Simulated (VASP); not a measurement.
# Sb in VASP: single point with revPBE+D3(BJ)

Aim: the single point of Sb with revPBE+D3(BJ).

Everything below comes from runs of VASP 6.6.1. Logs are shortened: lines on timing, memory, paths and dates and some standing lists are left out, and cuts for length are marked.

### Step 1. The cell of the first run

The cell holds a slab with vacuum, 2 atoms: a = 4.088 Å, b = 4.088 Å, c = 23.250 Å, α = 90.00°, β = 90.00°, γ = 120.00°.

### Step 2. Single point, revPBE+D3(BJ)

INCAR reads:

```
SYSTEM = Sb
PREC = Accurate ; ENCUT = 400
EDIFF = 1E-6 ; ISMEAR = 0
SIGMA = 0.04 ; LREAL = .False.
LASPH = .True. ; NELM = 120
ALGO = Normal ; ISIF = 2
LWAVE = .False. ; LCHARG = .False.
LDIPOL = .True. ; IDIPOL = 3
DIPOL = 0.5 0.5 0.643 ; GGA = RE
IVDW = 12 ; NBANDS = 12
GGA_COMPAT = .False. ; NELMDL = -8
```

KPOINTS reads:

```
regular mesh
0
Gamma
  12 12 1
  0 0 0
```

POSCAR reads:

```
Sb
1.0
    4.0878986281      0.0000000000      0.0000000000
   -2.0439493140      3.5402240600      0.0000000000
    0.0000000000      0.0000000000     23.2500000000
Sb
2
Direct
    0.0000000000      0.0000000000      0.6073763326
    0.6666666667      0.3333333333      0.6781336176
```

Potentials or basis: VASP PAW PBE potentials, release 64 (Sb).

Launch:

```sh
$ cat potpaw_PBE.64/Sb/POTCAR > POTCAR
$ mpirun -np 1 vasp_std > vasp.out
```

OUTCAR:

```text
SYSTEM = Sb
   PREC = Accurate
   ENCUT = 400
   EDIFF = 1E-6
   ISMEAR = 0
   LREAL = .False.
   LASPH = .True.
   NELM = 120
   ISIF = 2
   GGA = RE
   IVDW = 12
   NELMDL = -8
 IVDW          = 12

 ion  position               nearest neighbor table
   1  0.000  0.000  0.607-   2 2.88   2 2.88   2 2.88
   2  0.667  0.333  0.678-   1 2.88   1 2.88   1 2.88

  LATTYP: Found a hexagonal cell.
 ALAT       =     4.0878986281
 C/A-ratio  =     5.6875187267

  Lattice vectors:

 A1 = (   4.0878986281,   0.0000000000,   0.0000000000)
 A2 = (  -2.0439493140,   3.5402240600,   0.0000000000)
 A3 = (   0.0000000000,   0.0000000000,  23.2500000000)

Analysis of symmetry for initial positions (statically):
=====================================================================
 Subroutine PRICEL returns:
 Original cell was already a primitive cell.

 Routine SETGRP: Setting up the symmetry group for a
 hexagonal supercell.

 Subroutine GETGRP returns: Found 12 space group operations
 (whereof  6 operations were pure point group operations)
 out of a pool of 24 trial point group operations.

The static configuration has the point symmetry C_3v.
 The point group associated with its full space group is D_3d.

Analysis of symmetry for dynamics (positions and initial velocities):
=====================================================================
 Subroutine PRICEL returns:
 Original cell was already a primitive cell.

 Routine SETGRP: Setting up the symmetry group for a
 hexagonal supercell.

 Subroutine GETGRP returns: Found 12 space group operations
 (whereof  6 operations were pure point group operations)
 out of a pool of 24 trial point group operations.

The dynamic configuration has the point symmetry C_3v.
 The point group associated with its full space group is D_3d.

 Subroutine INISYM returns: Found 12 space group operations
 (whereof  6 operations are pure point group operations),
 and found     1 'primitive' translations

----------------------------------------------------------------------------------------

                                     Primitive cell

  volume of cell :     336.4758

  direct lattice vectors                    reciprocal lattice vectors
     4.087898628  0.000000000  0.000000000     0.244624461  0.141233999  0.000000000
    -2.043949314  3.540224060  0.000000000     0.000000000  0.282467997  0.000000000
     0.000000000  0.000000000 23.250000000     0.000000000  0.000000000  0.043010753

  length of vectors
     4.087898628  4.087898628 23.250000000     0.282467997  0.282467997  0.043010753

  position of ions in fractional coordinates (direct lattice)
     0.000000000  0.000000000  0.607376333
     0.666666667  0.333333333  0.678133618

  ion indices of the primitive-cell ions
   primitive index   ion index
                 1           1
                 2           2

----------------------------------------------------------------------------------------

 KPOINTS: regular mesh

Automatic generation of k-mesh.
 Grid dimensions read from file:
 generate k-points for:   12   12    1

 Generating k-lattice:

  Cartesian coordinates                     Fractional coordinates (reciprocal lattice)
     0.020385372  0.011769500  0.000000000     0.083333333 -0.000000000  0.000000000
     0.000000000  0.023539000  0.000000000     0.000000000  0.083333333  0.000000000
     0.000000000  0.000000000  0.043010753     0.000000000  0.000000000  1.000000000

  Length of vectors
     0.023539000  0.023539000  0.043010753

  Shift w.r.t. Gamma in fractional coordinates (k-lattice)
     0.000000000  0.000000000  0.000000000

 Subroutine IBZKPT returns following result:
 ===========================================

 Found     19 irreducible k-points:

 Following reciprocal coordinates:
            Coordinates               Weight
  0.000000  0.000000  0.000000      1.000000
  0.083333  0.000000  0.000000      6.000000
  0.166667  0.000000  0.000000      6.000000
  0.250000  0.000000  0.000000      6.000000
  0.333333  0.000000  0.000000      6.000000
  0.416667  0.000000  0.000000      6.000000
[... 11 lines left out ...]
  0.333333  0.250000  0.000000     12.000000
  0.333333  0.333333  0.000000      2.000000
   k-points           NKPTS =     19   k-points in BZ     NKDIM =     19   number of bands    NBANDS=     12
   number of dos      NEDOS =    301   number of ions     NIONS =      2
   total plane-waves  NPLWV = 125440
   dimension x,y,z NGX =    28 NGY =   28 NGZ =  160
   dimension x,y,z NGXF=    56 NGYF=   56 NGZF=  320
   ions per type =               2
   NGX,Y,Z   is equivalent  to a cutoff of  11.39, 11.39, 11.44 a.u.
   NGXF,Y,Z  is equivalent  to a cutoff of  22.77, 22.77, 22.88 a.u.
 SYSTEM =  Sb
   PREC   = accura    normal or accurate (medium, high low for compatibility)
   ISTART =      0    job   : 0-new  1-cont  2-samecut
   ICHARG =      2    charge: 1-file 2-atom 10-const
   ISPIN  =      1    spin polarized calculation?
   LNONCOLLINEAR =      F non collinear calculations
   LSORBIT =      F    spin-orbit coupling
   LASPH  =      T    aspherical Exc in radial PAW
   ENCUT  =  400.0 eV  29.40 Ry    5.42 a.u.   6.67  6.67 37.91*2*pi/ulx,y,z
   NELM   =    120;   NELMIN=  2; NELMDL= -8     # of ELM steps
   EDIFF  = 0.1E-05   stopping-criterion for ELM
   LREAL  =      F    real-space projection
   EDIFFG = 0.1E-04   stopping-criterion for IOM
   NSW    =      0    number of steps for IOM
   IBRION =     -1    ionic relax: 0-MD 1-quasi-New 2-CG
   NFREE  =      0    steps in history (QN), initial steepest desc. (CG)
   ISIF   =      2    stress and relaxation
   ISYM   =      2    0-nonsym 1-usesym 2-fastsym
   POTIM  = 0.5000    time-step for ionic-motion
   TEBEG  =    0.0;   TEEND  =   0.0 temperature during run
   PSTRESS=    0.0 pullay stress
   NELECT =      10.0000    total number of electrons
   NUPDOWN=      -1.0000    fix difference up-down
   EMIN   =  10.00;   EMAX   =-10.00  energy-range for DOS
   EFERMI =   0.00;   METHOD = LEGACY
   ISMEAR =     0;   SIGMA  =   0.04  broadening in eV -4-tet -1-fermi 0-gaus
   EFERMI_NEDOS =   21; number of points for ismear=-14 and -15
   IALGO  =     38    algorithm
   IMIX   =      4    mixing-type and parameters
     AMIX     =   0.40;   BMIX     =  1.00
     AMIX_MAG =   1.60;   BMIX_MAG =  1.00
  volume/ion in A,a.u.               =     168.24      1135.33
  Fermi-wavevector in a.u.,A,eV,Ry     =   0.507096  0.958273  3.498689  0.257146
  Thomas-Fermi vector in A             =   1.518445
   LORBIT       =      0    0 simple, 1 ext, 2 COOP (PROOUT), +10 PAW based schemes
   GGA     = RE    functional components
   LHFCALC =     F    Hartree Fock is set to
   AEXX    =    0.0000 exact exchange contribution
   IVDW    =    12    specifies the selected vdW correction
   LEPSILON=     F    determine dielectric tensor
   LRPA    =     F    only Hartree local field effects (RPA)
 non-spin polarized calculation
 Gauss-broadening in eV      SIGMA  =   0.04
  energy-cutoff  :      400.00
  volume of cell :      336.48
 maximum number of plane-waves:      6183
 NGX is ok and might be reduce to    28

 dipolmoment           0.000000      0.000000     -0.000001 electrons x Angstroem

 number of electron      10.0000000 magnetization

 dipolmoment           0.000000      0.000000      0.000002 electrons x Angstroem

 Free energy of the ion-electron system (eV)
  ---------------------------------------------------
  ext. energy  EPLUGINS =         0.00000000
  ---------------------------------------------------
  free energy    TOTEN  =        -7.62922923 eV

  energy without entropy =       -7.62922923  energy(sigma->0) =       -7.62922923

 E-fermi :  -2.4839     XC(G=0):  -2.3306

 val. band max:       -2.6533471561   @ k =   0.0000   0.0000   0.0000
 cond. band min:      -1.3765000502   @ k =   0.3333   0.0000   0.0000
 fundamental gap:      1.2768471059
 Fermi energy:        -2.4838732113

 k-point     1 :       0.0000    0.0000    0.0000
  band No.  band energies     occupation
      1     -14.0379      2.00000
      2      -8.9913      2.00000
      3      -3.3210      2.00000
      4      -2.6533      2.00000
      5      -2.6533      2.00000
      6      -0.9961      0.00000
      7       0.1514      0.00000
      8       0.1514      0.00000
      9       1.4971      0.00000
     10       1.7087      0.00000
     11       2.3354      0.00000
     12       2.7347      0.00000

 k-point     2 :       0.0833    0.0000    0.0000
  band No.  band energies     occupation
      1     -13.9627      2.00000
      2      -8.9852      2.00000
      3      -3.3872      2.00000
      4      -3.2877      2.00000
      5      -2.8281      2.00000
      6      -0.5184      0.00000
      7       0.0775      0.00000
      8       0.3194      0.00000
      9       1.6008      0.00000
     10       1.7940      0.00000
     11       2.4171      0.00000
     12       2.8210      0.00000

 k-point     3 :       0.1667    0.0000    0.0000
  band No.  band energies     occupation
      1     -13.7393      2.00000
      2      -9.0019      2.00000
      3      -4.4821      2.00000
      4      -3.2216      2.00000
      5      -3.2151      2.00000
      6      -0.8548      0.00000
      7       0.6428      0.00000
      8       0.6864      0.00000
      9       1.8551      0.00000
     10       2.0520      0.00000
     11       2.6491      0.00000
     12       3.0599      0.00000
[... 211 lines left out ...]
 k-point    18 :       0.3333    0.2500    0.0000
  band No.  band energies     occupation
      1     -11.6766      2.00000
      2     -10.6901      2.00000
      3      -6.0786      2.00000
      4      -4.8643      2.00000
      5      -4.1588      2.00000
      6      -0.9807      0.00000
      7       0.5620      0.00000
      8       1.0492      0.00000
      9       3.6309      0.00000
     10       4.1986      0.00000
     11       4.3671      0.00000
     12       4.7836      0.00000

 k-point    19 :       0.3333    0.3333    0.0000
  band No.  band energies     occupation
      1     -11.1717      2.00000
      2     -11.1717      2.00000
      3      -6.2526      2.00000
      4      -4.5041      2.00000
      5      -4.5041      2.00000
      6      -1.1813      0.00000
      7       0.9375      0.00000
      8       0.9375      0.00000
      9       3.9946      0.00000
     10       4.6898      0.00000
     11       4.6898      0.00000
     12       5.1263      0.00000

------------------------ aborting loop because EDIFF is reached ----------------------------------------

 vacuum level on the upper side and lower side of the slab       (xc-potential included)        -0.006        -0.007

 Edisp (eV)   -0.90921

 E8    (eV) :    -0.6780

  FORCE on cell =-STRESS in cart. coord.  units (eV):
  Direction    XX          YY          ZZ          XY          YZ          ZX
  --------------------------------------------------------------------------------------
  -------------------------------------------------------------------------------------
  Total      -0.21322    -0.21322     0.21161    -0.00000     0.00000    -0.00000
  in kB      -1.01526    -1.01526     1.00760    -0.00000     0.00000    -0.00000
  external pressure =       -0.34 kB  Pullay stress =        0.00 kB

 VOLUME and BASIS-vectors are now :
 -----------------------------------------------------------------------------
  energy-cutoff  :      400.00
  volume of cell :      336.48
      direct lattice vectors                 reciprocal lattice vectors
     4.087898628  0.000000000  0.000000000     0.244624461  0.141233999  0.000000000
    -2.043949314  3.540224060  0.000000000     0.000000000  0.282467997  0.000000000
     0.000000000  0.000000000 23.250000000     0.000000000  0.000000000  0.043010753

 POSITION                                       TOTAL-FORCE (eV/Angst)
 -----------------------------------------------------------------------------------
      0.00000      0.00000     14.12150         0.000000      0.000000     -0.132546
      2.04395      1.18007     15.76661        -0.000000     -0.000000      0.132546
 -----------------------------------------------------------------------------------
    total drift:                               -0.000000     -0.000000      0.000005

  FREE ENERGIE OF THE ION-ELECTRON SYSTEM (eV)
  ---------------------------------------------------
  free  energy   TOTEN  =        -8.5384411010 eV

  energy  without entropy=       -8.5384411010  energy(sigma->0) =       -8.53844110

 vacuum level on the upper side and lower side of the slab         2.029         2.030
```

It took 88 s on 1 thread of Intel Xeon (Emerald Rapids), shared host; peak memory 0.34 GiB.

What came out:

- Free energy: -8.5384 eV
- Largest force: 0.133 eV/Å
- Band gap on the k mesh: 1.28 eV (least direct gap 1.66 eV)
- Dispersion energy per atom: -0.455 eV

Forces in eV/Å, atoms in the order of the input:
```
Sb   0.000  0.000 -0.133
Sb   0.000  0.000  0.133
```

Levels at points of the mesh, in eV from the valence-band top:
```csv
k point,band 3,band 4,band 5,band 6,band 7,band 8
"(0.00, 0.00, 0.00)",-0.67,0.00,0.00,1.66,2.80,2.80
"(0.50, 0.00, 0.00)",-3.01,-1.59,-1.52,1.64,2.42,3.56
```

Caveat: the PAW data sets were made with another functional, which shifts forces and pressure a little; spin-orbit coupling is left out, which moves the levels of the heavy elements.
